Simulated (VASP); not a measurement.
# Co2O (Pnnm) in VASP: a series of runs

Runs on Co2O. Level: r2SCAN. Tasks: single point.

All numbers are computed with VASP 6.6.1; they aren't measurements. Logs are shortened: lines on timing, memory, paths and dates and some standing lists are left out, and cuts for length are marked.

## Step 1: The cell of the first run

Symmetry: Pnnm, No. 58, orthorhombic system. The conventional cell has a = 4.272 Å, b = 4.529 Å, c = 2.806 Å, α = 90.00°, β = 90.00°, γ = 90.00°. Within 2.9 Å of Co (site symmetry m) lie 3 O at 1.85 to 1.91 Å and 12 Co at 2.58 to 2.81 Å. Within 2.5 Å of O (site symmetry 2/m) lie 6 Co at 1.85 to 1.91 Å.

## Step 2: Single point, r2SCAN

File POSCAR:

```
Co2O
1.0
    2.8058730000      0.0000000000      0.0000000000
    0.0000000000      4.5287290000      0.0000000000
    0.0000000000      0.0000000000      4.2717900000
Co O
4 2
Direct
    0.0000000000      0.3250000000      0.2610000000
    0.5000000000      0.1750000000      0.7610000000
    0.0000000000      0.6750000000      0.7390000000
    0.5000000000      0.8250000000      0.2390000000
    0.0000000000      0.0000000000      0.0000000000
    0.5000000000      0.5000000000      0.5000000000
```

File INCAR.step1:

```
SYSTEM = Co2O
  ALGO = Normal
  EDIFF = 1E-5
  ENCUT = 770
  GGA = PE
  GGA_COMPAT = .False.
  ISMEAR = -1
  LASPH = .True.
  LCHARG = .False.
  LREAL = .False.
  LWAVE = .True.
  NBANDS = 49
  NELM = 120
  PREC = Accurate
  SIGMA = 0.1
```

File INCAR.step2:

```
SYSTEM = Co2O
  ALGO = Normal
  EDIFF = 1E-6
  ENCUT = 770
  GGA_COMPAT = .False.
  ISIF = 2
  ISMEAR = -1
  ISTART = 1
  LASPH = .True.
  LCHARG = .True.
  LELF = .True.
  LMIXTAU = .True.
  LREAL = .False.
  LVHAR = .True.
  LWAVE = .False.
  METAGGA = R2SCAN
  NBANDS = 49
  NELM = 120
  PREC = Accurate
  SIGMA = 0.1
```

File KPOINTS:

```
k-points
0
Gamma
  6 4 4
  0 0 0
```

Potentials or basis: VASP PAW PBE potentials, release 64 (Co_sv, O).

On the command line:

```bash
$ cat potpaw_PBE.64/Co_sv/POTCAR potpaw_PBE.64/O/POTCAR > POTCAR
$ cp INCAR.step1 INCAR
$ mpirun -np 1 vasp_std > vasp.out
$ cp INCAR.step2 INCAR
$ mpirun -np 1 vasp_std > vasp.out
```

OUTCAR:

```text
SYSTEM = Co2O
   EDIFF = 1E-6
   ENCUT = 770
   ISIF = 2
   ISMEAR = -1
   ISTART = 1
   LASPH = .True.
   LREAL = .False.
   METAGGA = R2SCAN
   NELM = 120
   PREC = Accurate

 ion  position               nearest neighbor table
   1  0.000  0.325  0.261-   5 1.85   6 1.91   6 1.91
   2  0.500  0.175  0.761-   6 1.85   5 1.91   5 1.91
   3  0.000  0.675  0.739-   5 1.85   6 1.91   6 1.91
   4  0.500  0.825  0.239-   6 1.85   5 1.91   5 1.91
   5  0.000  0.000  0.000-   1 1.85   3 1.85   2 1.91   4 1.91   2 1.91   4 1.91
   6  0.500  0.500  0.500-   2 1.85   4 1.85   3 1.91   1 1.91   1 1.91   3 1.91

  LATTYP: Found a simple orthorhombic cell.
 ALAT       =     2.8058730000
 B/A-ratio  =     1.5224459553
 C/A-ratio  =     1.6140178119

  Lattice vectors:

 A1 = (  -2.8058730000,   0.0000000000,   0.0000000000)
 A2 = (   0.0000000000,   0.0000000000,   4.2717900000)
 A3 = (   0.0000000000,   4.5287290000,   0.0000000000)

Analysis of symmetry for initial positions (statically):
=====================================================================
 Subroutine PRICEL returns:
 Original cell was already a primitive cell.

 Routine SETGRP: Setting up the symmetry group for a
 simple orthorhombic supercell.

 Subroutine GETGRP returns: Found  8 space group operations
 (whereof  4 operations were pure point group operations)
 out of a pool of  8 trial point group operations.

The static configuration has the point symmetry C_2h.
 The point group associated with its full space group is D_2h.

Analysis of symmetry for dynamics (positions and initial velocities):
=====================================================================
 Subroutine PRICEL returns:
 Original cell was already a primitive cell.

 Routine SETGRP: Setting up the symmetry group for a
 simple orthorhombic supercell.

 Subroutine GETGRP returns: Found  8 space group operations
 (whereof  4 operations were pure point group operations)
 out of a pool of  8 trial point group operations.

The dynamic configuration has the point symmetry C_2h.
 The point group associated with its full space group is D_2h.

 Subroutine INISYM returns: Found  8 space group operations
 (whereof  4 operations are pure point group operations),
 and found     1 'primitive' translations

----------------------------------------------------------------------------------------

                                     Primitive cell

  volume of cell :      54.2818

  direct lattice vectors                    reciprocal lattice vectors
     2.805873000  0.000000000  0.000000000     0.356395318  0.000000000  0.000000000
     0.000000000  4.528729000  0.000000000     0.000000000  0.220812506  0.000000000
     0.000000000  0.000000000  4.271790000     0.000000000  0.000000000  0.234093904

  length of vectors
     2.805873000  4.528729000  4.271790000     0.356395318  0.220812506  0.234093904

  position of ions in fractional coordinates (direct lattice)
     0.000000000  0.325000000  0.261000000
     0.500000000  0.175000000  0.761000000
     0.000000000  0.675000000  0.739000000
     0.500000000  0.825000000  0.239000000
     0.000000000  0.000000000  0.000000000
     0.500000000  0.500000000  0.500000000

  ion indices of the primitive-cell ions
   primitive index   ion index
                 1           1
                 2           2
                 3           3
                 4           4
                 5           5
                 6           6

----------------------------------------------------------------------------------------

 KPOINTS: k-points

Automatic generation of k-mesh.
 Grid dimensions read from file:
 generate k-points for:    6    4    4

 Generating k-lattice:

  Cartesian coordinates                     Fractional coordinates (reciprocal lattice)
     0.059399220  0.000000000  0.000000000     0.166666667  0.000000000  0.000000000
     0.000000000  0.055203127  0.000000000     0.000000000  0.250000000  0.000000000
     0.000000000  0.000000000  0.058523476     0.000000000  0.000000000  0.250000000

  Length of vectors
     0.059399220  0.055203127  0.058523476

  Shift w.r.t. Gamma in fractional coordinates (k-lattice)
     0.000000000  0.000000000  0.000000000

 Subroutine IBZKPT returns following result:
 ===========================================

 Found     36 irreducible k-points:

 Following reciprocal coordinates:
            Coordinates               Weight
  0.000000  0.000000  0.000000      1.000000
  0.166667  0.000000  0.000000      2.000000
  0.333333  0.000000  0.000000      2.000000
  0.500000  0.000000  0.000000      1.000000
  0.000000  0.250000  0.000000      2.000000
  0.166667  0.250000  0.000000      4.000000
[... 16 lines left out ...]
  0.333333  0.500000  0.250000      4.000000
  0.500000  0.500000  0.250000      2.000000
 [... further k-points ...]
   k-points           NKPTS =     36   k-points in BZ     NKDIM =     36   number of bands    NBANDS=     49
   number of dos      NEDOS =    301   number of ions     NIONS =      6
   total plane-waves  NPLWV =  47040
   dimension x,y,z NGX =    28 NGY =   42 NGZ =   40
   dimension x,y,z NGXF=    56 NGYF=   84 NGZF=   80
   ions per type =               4   2
   NGX,Y,Z   is equivalent  to a cutoff of  16.59, 15.42, 15.57 a.u.
   NGXF,Y,Z  is equivalent  to a cutoff of  33.18, 30.84, 31.13 a.u.
 SYSTEM =  Co2O
   PREC   = accura    normal or accurate (medium, high low for compatibility)
   ISTART =      1    job   : 0-new  1-cont  2-samecut
   ICHARG =      0    charge: 1-file 2-atom 10-const
   ISPIN  =      1    spin polarized calculation?
   LNONCOLLINEAR =      F non collinear calculations
   LSORBIT =      F    spin-orbit coupling
   LASPH  =      T    aspherical Exc in radial PAW
   ENCUT  =  770.0 eV  56.59 Ry    7.52 a.u.   6.35 10.25  9.67*2*pi/ulx,y,z
   NELM   =    120;   NELMIN=  2; NELMDL=  0     # of ELM steps
   EDIFF  = 0.1E-05   stopping-criterion for ELM
   LREAL  =      F    real-space projection
   EDIFFG = 0.1E-04   stopping-criterion for IOM
   NSW    =      0    number of steps for IOM
   IBRION =     -1    ionic relax: 0-MD 1-quasi-New 2-CG
   NFREE  =      0    steps in history (QN), initial steepest desc. (CG)
   ISIF   =      2    stress and relaxation
   ISYM   =      2    0-nonsym 1-usesym 2-fastsym
   POTIM  = 0.5000    time-step for ionic-motion
   TEBEG  =    0.0;   TEEND  =   0.0 temperature during run
   PSTRESS=    0.0 pullay stress
   NELECT =      80.0000    total number of electrons
   NUPDOWN=      -1.0000    fix difference up-down
   EMIN   =  10.00;   EMAX   =-10.00  energy-range for DOS
   EFERMI =   0.00;   METHOD = LEGACY
   ISMEAR =    -1;   SIGMA  =   0.10  broadening in eV -4-tet -1-fermi 0-gaus
   EFERMI_NEDOS =   21; number of points for ismear=-14 and -15
   IALGO  =     38    algorithm
   IMIX   =      4    mixing-type and parameters
     AMIX     =   0.40;   BMIX     =  1.00
     AMIX_MAG =   1.60;   BMIX_MAG =  1.00
  volume/ion in A,a.u.               =       9.05        61.05
  Fermi-wavevector in a.u.,A,eV,Ry     =   1.863031  3.520618 47.224250  3.470884
  Thomas-Fermi vector in A             =   2.910475
   LORBIT       =      0    0 simple, 1 ext, 2 COOP (PROOUT), +10 PAW based schemes
   METAGGA = R2SCAN    functional components
   LHFCALC =     F    Hartree Fock is set to
   AEXX    =    0.0000 exact exchange contribution
   IVDW    =     0    specifies the selected vdW correction
   LEPSILON=     F    determine dielectric tensor
   LRPA    =     F    only Hartree local field effects (RPA)
 non-spin polarized calculation
  energy-cutoff  :      770.00
  volume of cell :       54.28
 maximum number of plane-waves:      2672
 NGX is ok and might be reduce to    28
   NGX = 13   NGY = 21   NGZ = 19

 number of electron      80.0000055 magnetization

 Free energy of the ion-electron system (eV)
  ---------------------------------------------------
  ext. energy  EPLUGINS =         0.00000000
  ---------------------------------------------------
  free energy    TOTEN  =       -64.07160974 eV

  energy without entropy =      -63.84199072  energy(sigma->0) =      -63.95680023

 E-fermi :  12.1227     XC(G=0): -14.7170

 val. band max:       12.1176925694   @ k =   0.3333   0.0000   0.0000
 cond. band min:      12.1391750445   @ k =   0.1667   0.0000   0.0000
 fundamental gap:      0.0214824750
 Fermi energy:        12.1227402431

 k-point     1 :       0.0000    0.0000    0.0000
  band No.  band energies     occupation
      1     -86.4266      2.00000
      2     -86.4018      2.00000
      3     -86.3999      2.00000
      4     -86.3930      2.00000
      5     -48.8063      2.00000
      6     -48.6708      2.00000
[... 41 lines left out ...]
     48      20.9624      0.00000
     49      20.9717      0.00000

 k-point     2 :       0.1667    0.0000    0.0000
  band No.  band energies     occupation
      1     -86.4234      2.00000
      2     -86.4007      2.00000
      3     -86.3991      2.00000
      4     -86.3943      2.00000
      5     -48.7939      2.00000
      6     -48.6673      2.00000
[... 41 lines left out ...]
     48      21.0234      0.00000
     49      21.4817      0.00000

 k-point     3 :       0.3333    0.0000    0.0000
  band No.  band energies     occupation
      1     -86.4153      2.00000
      2     -86.3985      2.00000
      3     -86.3985      2.00000
      4     -86.3975      2.00000
      5     -48.7612      2.00000
      6     -48.6805      2.00000
[... 41 lines left out ...]
     48      20.1579      0.00000
     49      21.0159      0.00000

 k-point     4 :       0.5000    0.0000    0.0000
  band No.  band energies     occupation
      1     -86.4059      2.00000
      2     -86.4059      2.00000
      3     -86.3970      2.00000
      4     -86.3970      2.00000
      5     -48.7192      2.00000
      6     -48.7192      2.00000
[... 977 lines left out ...]
     48      17.7547      0.00000
     49      22.8926      0.00000

 k-point    23 :       0.3333    0.5000    0.2500
  band No.  band energies     occupation
      1     -86.4070      2.00000
      2     -86.4070      2.00000
      3     -86.3978      2.00000
      4     -86.3978      2.00000
      5     -48.7288      2.00000
      6     -48.7288      2.00000
[... 41 lines left out ...]
     48      18.6787      0.00000
     49      20.4189      0.00000

 k-point    24 :       0.5000    0.5000    0.2500
  band No.  band energies     occupation
      1     -86.4048      2.00000
      2     -86.4048      2.00000
      3     -86.3981      2.00000
      4     -86.3981      2.00000
      5     -48.7264      2.00000
      6     -48.7264      2.00000
[... 41 lines left out ...]
     48      18.0937      0.00000
     49      20.4044      0.00000

 [... further k-points ...]

------------------------ aborting loop because EDIFF is reached ----------------------------------------

  FORCE on cell =-STRESS in cart. coord.  units (eV):
  Direction    XX          YY          ZZ          XY          YZ          ZX
  --------------------------------------------------------------------------------------
  -------------------------------------------------------------------------------------
  Total        2.4549270      6.9688195      3.2196142      0.0000000     -0.0000000      0.0000000
  in kB       72.4594328    205.6911268     95.0298795      0.0000000     -0.0000000      0.0000000
  external PRESSURE =     124.3934797 kB  Pullay stress =       0.0000000 kB

 VOLUME and BASIS-vectors are now :
 -----------------------------------------------------------------------------
  energy-cutoff  :      770.00
  volume of cell :       54.28
      direct lattice vectors                 reciprocal lattice vectors
     2.805873000  0.000000000  0.000000000     0.356395318  0.000000000  0.000000000
     0.000000000  4.528729000  0.000000000     0.000000000  0.220812506  0.000000000
     0.000000000  0.000000000  4.271790000     0.000000000  0.000000000  0.234093904

 POSITION                                       TOTAL-FORCE (eV/Angst)
 -----------------------------------------------------------------------------------
      0.00000      1.47184      1.11494         0.000000     -0.150903     -0.445414
      1.40294      0.79253      3.25083         0.000000      0.150903     -0.445414
      0.00000      3.05689      3.15685         0.000000      0.150903      0.445414
      1.40294      3.73620      1.02096         0.000000     -0.150903      0.445414
      0.00000      0.00000      0.00000         0.000000      0.000000      0.000000
      1.40294      2.26436      2.13590         0.000000      0.000000      0.000000
 -----------------------------------------------------------------------------------
    total drift:                                0.000000      0.000000      0.000000

  FREE ENERGIE OF THE ION-ELECTRON SYSTEM (eV)
  ---------------------------------------------------
  free  energy   TOTEN  =       -64.0716097423 eV

  energy  without entropy=      -63.8419907172  energy(sigma->0) =      -63.95680023
```

Run time: 10 min. Hardware: 1 thread of Intel Xeon Platinum 8259CL at 2.50GHz (Skylake/Cascade Lake), shared host; peak memory 0.29 GiB.

Results:

```yaml
Free_energy: -64.0716 eV
Pressure: 12.4 GPa
Largest_force: 0.470 eV/Å
Band_gap_on_the_k_mesh: zero (bands 40 and 41 overlap by 0.34 eV)
```

Forces in eV/Å, atoms in the order of the input:
```
Co   0.000 -0.151 -0.445
Co   0.000  0.151 -0.445
Co   0.000  0.151  0.445
Co   0.000 -0.151  0.445
O    0.000  0.000  0.000
O    0.000  0.000  0.000
```

Stress tensor (GPa, compression positive):
```
 7.25  0.00  0.00
 0.00 20.57  0.00
 0.00  0.00  9.50
```

Caveat: the k points lie up to 0.37 Å⁻¹ apart; the PAW data sets were made with another functional, which shifts forces and pressure a little; the run has no spin polarisation. Spin polarisation is off, so any magnetic state and its effect on volume and gap are missing.

## Step 3: Single point, r2SCAN

POSCAR is that of step 2.

File INCAR.step1:

```
PREC = Accurate ; ENCUT = 770
ISMEAR = -1 ; SIGMA = 0.1
LREAL = False ; LASPH = True
NELM = 120 ; NBANDS = 49
GGA = PE ; ALGO = Normal
EDIFF = 1E-5 ; LWAVE = True
LCHARG = False ; GGA_COMPAT = False
```

File INCAR.step2:

```
PREC = Accurate ; ENCUT = 770
EDIFF = 1E-6 ; ISMEAR = -1
SIGMA = 0.1 ; LREAL = False
LASPH = True ; NELM = 120
ALGO = Normal ; ISIF = 2
LWAVE = False ; LCHARG = False
METAGGA = R2SCAN ; LMIXTAU = True
NBANDS = 49 ; ISTART = 1
GGA_COMPAT = False
```

File KPOINTS:

```
Automatic mesh
0
Gamma
  6 4 4
  0.5 0.5 0.5
```

Potentials or basis: VASP PAW PBE potentials, release 64 (Co_sv, O).

On the command line:

```bash
$ cat potpaw_PBE.64/Co_sv/POTCAR potpaw_PBE.64/O/POTCAR > POTCAR
$ cp INCAR.step1 INCAR
$ mpirun -np 1 vasp_std > vasp.out
$ cp INCAR.step2 INCAR
$ mpirun -np 1 vasp_std > vasp.out
```

Wall time 3.1 min (1 thread of Intel Xeon Platinum 8488C (Sapphire Rapids), shared host); peak memory 0.23 GiB.

It converged, with:

| Quantity | Value |
| --- | --- |
| Free energy | -64.0712 eV |
| Pressure | 12.4 GPa |
| Largest force | 0.507 eV/Å |
| Band gap on the k mesh | zero (bands 40 and 41 overlap by 0.07 eV) |

Forces on the atoms (eV/Å):
```
Co   0.000 -0.174 -0.476
Co   0.000  0.174 -0.476
Co   0.000  0.174  0.476
Co   0.000 -0.174  0.476
O    0.000  0.000  0.000
O    0.000  0.000  0.000
```

Stress tensor (GPa, compression positive):
```
 7.04  0.00  0.00
 0.00 20.55  0.00
 0.00  0.00  9.72
```

Levels at points of the mesh, in eV from the Fermi level:
```tsv
k point	band 36	band 37	band 38	band 39	band 40	band 41	band 42	band 43	band 44	band 45
(0.08, 0.12, 0.12)	-1.00	-0.85	-0.45	-0.41	-0.10	0.12	0.27	0.56	0.63	1.45
```

Caveat: the k points lie up to 0.37 Å⁻¹ apart; the PAW data sets were made with another functional, which shifts forces and pressure a little; the run has no spin polarisation. Spin polarisation is off, so any magnetic state and its effect on volume and gap are missing.

(Part 1 of 2 ends here.)

The gap in the log of VASP goes by the Fermi energy; the results here count the filled bands.